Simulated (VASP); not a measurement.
# B26P27Au (a cell with a defect) in VASP: electric field gradients with PBE

Aim: the electric field gradients of B26P27Au (a cell with a defect) with PBE.

Everything below comes from runs of VASP 6.6.1. Logs are shortened: lines on timing, memory, paths and dates and some standing lists are left out, and cuts for length are marked.

**1. The cell of the first run**

The cell holds a defect, 54 atoms: a = 9.614 Å, b = 9.614 Å, c = 9.614 Å, α = 60.00°, β = 60.00°, γ = 60.00°.

**2. Electric field gradients, PBE**

INCAR

```
SYSTEM = B26P27Au
PREC = Accurate
ENCUT = 420
EDIFF = 1E-8
ISMEAR = -1
SIGMA = 0.01
LREAL = .False.
LASPH = .True.
NELM = 120
ALGO = Normal
ISIF = 2
LWAVE = .False.
LCHARG = .False.
GGA = PE
LEFG = .True.
NBANDS = 145
GGA_COMPAT = .False.
```

KPOINTS

```
Automatic mesh
0
Gamma
  3 3 3
  0 0 0
```

POSCAR

```
B26P27Au
1.0
    0.0000000000      6.7982171535      6.7982171535
    6.7982171535      0.0000000000      6.7982171535
    6.7982171535      6.7982171535      0.0000000000
Au B P
1 26 27
Direct
    0.0000000000      0.0000000000      0.0000000000
    0.0000000000      0.0000000000      0.3333333333
    0.0000000000      0.0000000000      0.6666666667
    0.0000000000      0.3333333333      0.0000000000
    0.0000000000      0.3333333333      0.3333333333
    0.0000000000      0.3333333333      0.6666666667
    0.0000000000      0.6666666667      0.0000000000
    0.0000000000      0.6666666667      0.3333333333
    0.0000000000      0.6666666667      0.6666666667
    0.3333333333      0.0000000000      0.0000000000
    0.3333333333      0.0000000000      0.3333333333
    0.3333333333      0.0000000000      0.6666666667
    0.3333333333      0.3333333333      0.0000000000
    0.3333333333      0.3333333333      0.3333333333
    0.3333333333      0.3333333333      0.6666666667
    0.3333333333      0.6666666667      0.0000000000
    0.3333333333      0.6666666667      0.3333333333
    0.3333333333      0.6666666667      0.6666666667
    0.6666666667      0.0000000000      0.0000000000
    0.6666666667      0.0000000000      0.3333333333
    0.6666666667      0.0000000000      0.6666666667
    0.6666666667      0.3333333333      0.0000000000
    0.6666666667      0.3333333333      0.3333333333
    0.6666666667      0.3333333333      0.6666666667
    0.6666666667      0.6666666667      0.0000000000
    0.6666666667      0.6666666667      0.3333333333
    0.6666666667      0.6666666667      0.6666666667
    0.2500000000      0.2500000000      0.2500000000
    0.2500000000      0.2500000000      0.5833333333
    0.2500000000      0.2500000000      0.9166666667
    0.2500000000      0.5833333333      0.2500000000
    0.2500000000      0.5833333333      0.5833333333
    0.2500000000      0.5833333333      0.9166666667
    0.2500000000      0.9166666667      0.2500000000
    0.2500000000      0.9166666667      0.5833333333
    0.2500000000      0.9166666667      0.9166666667
    0.5833333333      0.2500000000      0.2500000000
    0.5833333333      0.2500000000      0.5833333333
    0.5833333333      0.2500000000      0.9166666667
    0.5833333333      0.5833333333      0.2500000000
    0.5833333333      0.5833333333      0.5833333333
    0.5833333333      0.5833333333      0.9166666667
    0.5833333333      0.9166666667      0.2500000000
    0.5833333333      0.9166666667      0.5833333333
    0.5833333333      0.9166666667      0.9166666667
    0.9166666667      0.2500000000      0.2500000000
    0.9166666667      0.2500000000      0.5833333333
    0.9166666667      0.2500000000      0.9166666667
    0.9166666667      0.5833333333      0.2500000000
    0.9166666667      0.5833333333      0.5833333333
    0.9166666667      0.5833333333      0.9166666667
    0.9166666667      0.9166666667      0.2500000000
    0.9166666667      0.9166666667      0.5833333333
    0.9166666667      0.9166666667      0.9166666667
```

Potentials or basis: VASP PAW PBE potentials, release 64 (Au, B, P).

Command:

```sh
cat potpaw_PBE.64/Au/POTCAR potpaw_PBE.64/B/POTCAR potpaw_PBE.64/P/POTCAR > POTCAR
mpirun -np 1 vasp_std > vasp.out
```

OUTCAR:

```text
SYSTEM = B26P27Au
   PREC = Accurate
   ENCUT = 420
   EDIFF = 1E-8
   ISMEAR = -1
   LREAL = .False.
   LASPH = .True.
   NELM = 120
   ISIF = 2
   GGA = PE

 ion  position               nearest neighbor table
   1  0.000  0.000  0.000-  54 1.96  48 1.96  52 1.96  36 1.96
   2  0.000  0.000  0.333-  52 1.96  46 1.96  34 1.96  53 1.96
   3  0.000  0.000  0.667-  35 1.96  47 1.96  53 1.96  54 1.96
   4  0.000  0.333  0.000-  48 1.96  46 1.96  30 1.96  51 1.96
   5  0.000  0.333  0.333-  46 1.96  28 1.96  47 1.96  49 1.96
   6  0.000  0.333  0.667-  29 1.96  47 1.96  48 1.96  50 1.96
[... 46 lines left out ...]
  53  0.917  0.917  0.583-   2 1.96   3 1.96   9 1.96  21 1.96
  54  0.917  0.917  0.917-   1 1.96   3 1.96   7 1.96  19 1.96

  LATTYP: Found a face centered cubic cell.
 ALAT       =    13.5964343070

  Lattice vectors:

 A1 = (   0.0000000000,   6.7982171535,   6.7982171535)
 A2 = (   6.7982171535,   0.0000000000,   6.7982171535)
 A3 = (   6.7982171535,   6.7982171535,   0.0000000000)

Analysis of symmetry for initial positions (statically):
=====================================================================
 Subroutine PRICEL returns:
 Original cell was already a primitive cell.

 Routine SETGRP: Setting up the symmetry group for a
 face centered cubic supercell.

 Subroutine GETGRP returns: Found 24 space group operations
 (whereof 24 operations were pure point group operations)
 out of a pool of 48 trial point group operations.

The static configuration has the point symmetry T_d .

Analysis of symmetry for dynamics (positions and initial velocities):
=====================================================================
 Subroutine PRICEL returns:
 Original cell was already a primitive cell.

 Routine SETGRP: Setting up the symmetry group for a
 face centered cubic supercell.

 Subroutine GETGRP returns: Found 24 space group operations
 (whereof 24 operations were pure point group operations)
 out of a pool of 48 trial point group operations.

The dynamic configuration has the point symmetry T_d .

 Subroutine INISYM returns: Found 24 space group operations
 (whereof 24 operations are pure point group operations),
 and found     1 'primitive' translations

----------------------------------------------------------------------------------------

                                     Primitive cell

  volume of cell :     628.3695

  direct lattice vectors                    reciprocal lattice vectors
     0.000000000  6.798217154  6.798217154    -0.073548695  0.073548695  0.073548695
     6.798217154  0.000000000  6.798217154     0.073548695 -0.073548695  0.073548695
     6.798217154  6.798217154  0.000000000     0.073548695  0.073548695 -0.073548695

  length of vectors
     9.614130898  9.614130898  9.614130898     0.127390077  0.127390077  0.127390077

  position of ions in fractional coordinates (direct lattice)
     0.000000000  0.000000000  0.000000000
     0.000000000  0.000000000  0.333333333
     0.000000000  0.000000000  0.666666667
     0.000000000  0.333333333  0.000000000
     0.000000000  0.333333333  0.333333333
     0.000000000  0.333333333  0.666666667
[... 46 lines left out ...]
     0.916666667  0.916666667  0.583333333
     0.916666667  0.916666667  0.916666667

  ion indices of the primitive-cell ions
   primitive index   ion index
                 1           1
                 2           2
                 3           3
                 4           4
                 5           5
                 6           6
[... 46 lines left out ...]
                53          53
                54          54
[... 52 lines left out ...]
   LREAL  =      F    real-space projection
   EDIFFG = 0.1E-06   stopping-criterion for IOM
   NSW    =      0    number of steps for IOM
   IBRION =     -1    ionic relax: 0-MD 1-quasi-New 2-CG
   NFREE  =      0    steps in history (QN), initial steepest desc. (CG)
   ISIF   =      2    stress and relaxation
   ISYM   =      2    0-nonsym 1-usesym 2-fastsym
   POTIM  = 0.5000    time-step for ionic-motion
   TEBEG  =    0.0;   TEEND  =   0.0 temperature during run
   PSTRESS=    0.0 pullay stress
   NELECT =     224.0000    total number of electrons
   NUPDOWN=      -1.0000    fix difference up-down
   EMIN   =  10.00;   EMAX   =-10.00  energy-range for DOS
   EFERMI =   0.00;   METHOD = LEGACY
   ISMEAR =    -1;   SIGMA  =   0.01  broadening in eV -4-tet -1-fermi 0-gaus
   EFERMI_NEDOS =   21; number of points for ismear=-14 and -15
   IALGO  =     38    algorithm
   IMIX   =      4    mixing-type and parameters
     AMIX     =   0.40;   BMIX     =  1.00
     AMIX_MAG =   1.60;   BMIX_MAG =  1.00
  volume/ion in A,a.u.               =      11.64        78.53
  Fermi-wavevector in a.u.,A,eV,Ry     =   1.160787  2.193569 18.332845  1.347426
  Thomas-Fermi vector in A             =   2.297366
   LORBIT       =      0    0 simple, 1 ext, 2 COOP (PROOUT), +10 PAW based schemes
   GGA     = PE    functional components
   LHFCALC =     F    Hartree Fock is set to
   AEXX    =    0.0000 exact exchange contribution
   IVDW    =     0    specifies the selected vdW correction
   LEPSILON=     F    determine dielectric tensor
   LRPA    =     F    only Hartree local field effects (RPA)
 non-spin polarized calculation
  energy-cutoff  :      420.00
  volume of cell :      628.37
 maximum number of plane-waves:     12339
   NGX = 33   NGY = 33   NGZ = 33

 number of electron     223.9999995 magnetization

 Free energy of the ion-electron system (eV)
  ---------------------------------------------------
  ext. energy  EPLUGINS =         0.00000000
  ---------------------------------------------------
  free energy    TOTEN  =      -335.03284160 eV

  energy without entropy =     -335.02718349  energy(sigma->0) =     -335.03001254

 E-fermi :   8.2172     XC(G=0): -11.0255

 val. band max:        8.0719818248   @ k =   0.3333   0.3333   0.0000
 cond. band min:       8.2241044120   @ k =  -0.3333   0.3333   0.0000
 fundamental gap:      0.1521225872
 Fermi energy:         8.2171729153

 k-point     1 :       0.0000    0.0000    0.0000
  band No.  band energies     occupation
      1      -7.8330      2.00000
      2      -6.1181      2.00000
      3      -5.9674      2.00000
      4      -5.9674      2.00000
      5      -5.9674      2.00000
      6      -5.8465      2.00000
[... 497 lines left out ...]
    123      11.0353      0.00000
    124      11.0887      0.00000
 [bands above 124 left out]

------------------------ aborting loop because EDIFF is reached ----------------------------------------

  FORCE on cell =-STRESS in cart. coord.  units (eV):
  Direction    XX          YY          ZZ          XY          YZ          ZX
  --------------------------------------------------------------------------------------
  -------------------------------------------------------------------------------------
  Total       40.7429942     40.7429942     40.7429942     -0.0000000      0.0000000      0.0000000
  in kB      103.8839441    103.8839441    103.8839441     -0.0000000      0.0000000      0.0000000
  external PRESSURE =     103.8839441 kB  Pullay stress =       0.0000000 kB

 VOLUME and BASIS-vectors are now :
 -----------------------------------------------------------------------------
  energy-cutoff  :      420.00
  volume of cell :      628.37
      direct lattice vectors                 reciprocal lattice vectors
     0.000000000  6.798217154  6.798217154    -0.073548695  0.073548695  0.073548695
     6.798217154  0.000000000  6.798217154     0.073548695 -0.073548695  0.073548695
     6.798217154  6.798217154  0.000000000     0.073548695  0.073548695 -0.073548695

 POSITION                                       TOTAL-FORCE (eV/Angst)
 -----------------------------------------------------------------------------------
      0.00000      0.00000      0.00000        -0.000000     -0.000000      0.000000
      2.26607      2.26607      0.00000         0.135596      0.135596     -0.162457
      4.53214      4.53214      0.00000        -0.135596     -0.135596     -0.162457
      2.26607      0.00000      2.26607         0.135596     -0.162457      0.135596
      4.53214      2.26607      2.26607        -0.015842      0.015842      0.015842
      6.79822      4.53214      2.26607         0.162457     -0.135596      0.135596
[... 46 lines left out ...]
     10.19733     10.19733     12.46340        -0.000000     -0.000000     -0.002151
     12.46340     12.46340     12.46340        -6.759768     -6.759768     -6.759768
 -----------------------------------------------------------------------------------
    total drift:                                0.000002      0.000002      0.000002

  FREE ENERGIE OF THE ION-ELECTRON SYSTEM (eV)
  ---------------------------------------------------
  free  energy   TOTEN  =      -335.0328415967 eV

  energy  without entropy=     -335.0271834878  energy(sigma->0) =     -335.03001254

 Electric field gradients (V/A^2)
---------------------------------------------------------------------
 ion       V_xx      V_yy      V_zz      V_xy      V_xz      V_yz
---------------------------------------------------------------------
   1      -0.000    -0.000    -0.000    -0.000    -0.000    -0.000
   2       0.407     0.407    -0.815     0.308    -0.452    -0.452
   3       0.407     0.407    -0.815     0.308     0.452     0.452
   4       0.407    -0.815     0.407    -0.452     0.308    -0.452
   5       0.000    -0.000    -0.000     0.057     0.057    -0.057
   6      -0.814     0.407     0.407    -0.452     0.452    -0.308
[... 46 lines left out ...]
  53       2.141     2.141    -4.282     2.809    -0.000    -0.000
  54       0.000     0.000    -0.000   -19.720   -19.720   -19.720
---------------------------------------------------------------------

 Electric field gradients after diagonalization (V/A^2)
 (convention: |V_zz| > |V_xx| > |V_yy|)
----------------------------------------------------------------------
 ion       V_xx      V_yy      V_zz     asymmetry (V_yy - V_xx)/ V_zz
----------------------------------------------------------------------
   1       0.000     0.000    -0.000       0.000
   2       0.947     0.099    -1.046       0.811
   3       0.947     0.099    -1.046       0.811
   4       0.947     0.099    -1.046       0.811
   5       0.057     0.057    -0.113       0.000
   6       0.947     0.099    -1.046       0.810
[... 46 lines left out ...]
  53      -4.282    -0.668     4.950       0.730
  54      19.720    19.720   -39.441       0.000
----------------------------------------------------------------------

           NMR quadrupolar parameters

 Cq : quadrupolar parameter    Cq=e*Q*V_zz/h
 eta: asymmetry parameters     (V_yy - V_xx)/ V_zz
 Q  : nuclear electric quadrupole moment in mb (millibarn)
----------------------------------------------------------------------
 ion       Cq(MHz)       eta       Q (mb)
----------------------------------------------------------------------
   1      -0.000       0.000       1.000
   2      -0.003       0.811       1.000
   3      -0.003       0.811       1.000
   4      -0.003       0.811       1.000
   5      -0.000       0.000       1.000
   6      -0.003       0.810       1.000
[... 46 lines left out ...]
  53       0.012       0.730       1.000
  54      -0.095       0.000       1.000
----------------------------------------------------------------------
```

Run time: 23 min. Hardware: 1 thread of Intel Xeon 8259CL, shared host; peak memory 0.71 GiB.

What came out:

* Free energy: -335.0328 eV
* Pressure: 10.4 GPa
* Largest force: 11.708 eV/Å
* Band gap on the k mesh: zero (bands 112 and 113 overlap by 0.57 eV)
* Largest electric field gradient by atom: Au +0.0; B -1.0, -0.1, +0.0, +0.1 (each value once); P +0.0, -1.8, -0.3, -39.4, +5.0 (each value once) V/Å²

Forces on the atoms (eV/Å):
```
Au   0.000  0.000  0.000
B    0.136  0.136 -0.162
B   -0.136 -0.136 -0.162
B    0.136 -0.162  0.136
B   -0.016  0.016  0.016
B    0.162 -0.136  0.136
B   -0.136 -0.162 -0.136
B    0.162  0.136 -0.136
B   -0.003  0.003  0.003
B   -0.162  0.136  0.136
B    0.016 -0.016  0.016
B   -0.136  0.162  0.136
B    0.016  0.016 -0.016
B   -0.016 -0.016 -0.016
B    0.000  0.000  0.029
B   -0.136  0.136  0.162
B    0.000  0.029  0.000
B   -0.029  0.000  0.000
B   -0.162 -0.136 -0.136
B    0.136  0.162 -0.136
B    0.003 -0.003  0.003
B    0.136 -0.136  0.162
B    0.029  0.000  0.000
B    0.000 -0.029  0.000
B    0.003  0.003 -0.003
B    0.000  0.000 -0.029
B   -0.003 -0.003 -0.003
P    0.000  0.000  0.000
P    0.058  0.058 -0.042
P   -0.058 -0.058 -0.042
P    0.058 -0.042  0.058
P    0.006 -0.006 -0.006
P    0.042 -0.058  0.058
P   -0.058 -0.042 -0.058
P    0.042  0.058 -0.058
P   -6.760  6.760  6.760
P   -0.042  0.058  0.058
P   -0.006  0.006 -0.006
P   -0.058  0.042  0.058
P   -0.006 -0.006  0.006
P    0.006  0.006  0.006
P    0.000  0.000  0.002
P   -0.058  0.058  0.042
P    0.000  0.002  0.000
P   -0.002  0.000  0.000
P   -0.042 -0.058 -0.058
P    0.058  0.042 -0.058
P    6.760 -6.760  6.760
P    0.058 -0.058  0.042
P    0.002  0.000  0.000
P    0.000 -0.002  0.000
P    6.760  6.760 -6.760
P    0.000  0.000 -0.002
P   -6.760 -6.760 -6.760
```

Levels at points of the mesh, in eV from the Fermi level:
```tsv
k point	band 108	band 109	band 110	band 111	band 112	band 113	band 114	band 115
(0.00, 0.00, 0.00)	-0.99	-0.99	-0.99	0.42	0.42	0.42	0.97	1.00
```

Electric field gradients, principal values (V/Å²):
```csv
atom,least,middle,greatest (by size)
1 Au,0.000,0.000,0.000
2 B,0.099,0.947,-1.046
3 B,0.099,0.947,-1.046
4 B,0.099,0.947,-1.046
5 B,0.057,0.057,-0.113
6 B,0.099,0.947,-1.046
7 B,0.099,0.947,-1.046
8 B,0.099,0.947,-1.046
9 B,-0.008,-0.008,0.017
10 B,0.099,0.947,-1.046
11 B,0.057,0.057,-0.113
12 B,0.099,0.947,-1.046
13 B,0.057,0.057,-0.113
14 B,0.057,0.057,-0.113
15 B,-0.033,-0.062,0.095
16 B,0.099,0.947,-1.046
17 B,-0.033,-0.062,0.095
18 B,-0.033,-0.062,0.095
19 B,0.099,0.947,-1.046
20 B,0.099,0.947,-1.046
21 B,-0.008,-0.008,0.017
22 B,0.099,0.947,-1.046
23 B,-0.033,-0.062,0.095
24 B,-0.033,-0.062,0.095
25 B,-0.008,-0.008,0.017
26 B,-0.033,-0.062,0.095
27 B,-0.008,-0.008,0.017
28 P,-0.001,0.001,0.001
29 P,0.370,1.426,-1.797
30 P,0.370,1.426,-1.796
31 P,0.370,1.426,-1.797
32 P,0.170,0.170,-0.340
33 P,0.369,1.427,-1.796
34 P,0.370,1.426,-1.796
35 P,0.369,1.427,-1.796
36 P,19.720,19.720,-39.440
37 P,0.370,1.426,-1.797
38 P,0.170,0.170,-0.340
39 P,0.369,1.427,-1.796
40 P,0.170,0.170,-0.340
41 P,0.170,0.170,-0.340
42 P,-0.668,-4.282,4.950
43 P,0.369,1.427,-1.796
44 P,-0.668,-4.282,4.950
45 P,-0.668,-4.282,4.950
46 P,0.370,1.426,-1.796
47 P,0.369,1.427,-1.796
48 P,19.720,19.720,-39.440
49 P,0.369,1.427,-1.796
50 P,-0.668,-4.282,4.950
51 P,-0.668,-4.282,4.950
52 P,19.720,19.720,-39.440
53 P,-0.668,-4.282,4.950
54 P,19.720,19.720,-39.441
```

Caveat: without QUAD_EFG the Cq values of the log hold for a quadrupole moment of 1 mb, not for the nuclei; spin-orbit coupling is left out, which moves the levels of the heavy elements.

The gap in the log of VASP goes by the Fermi energy; the results here count the filled bands.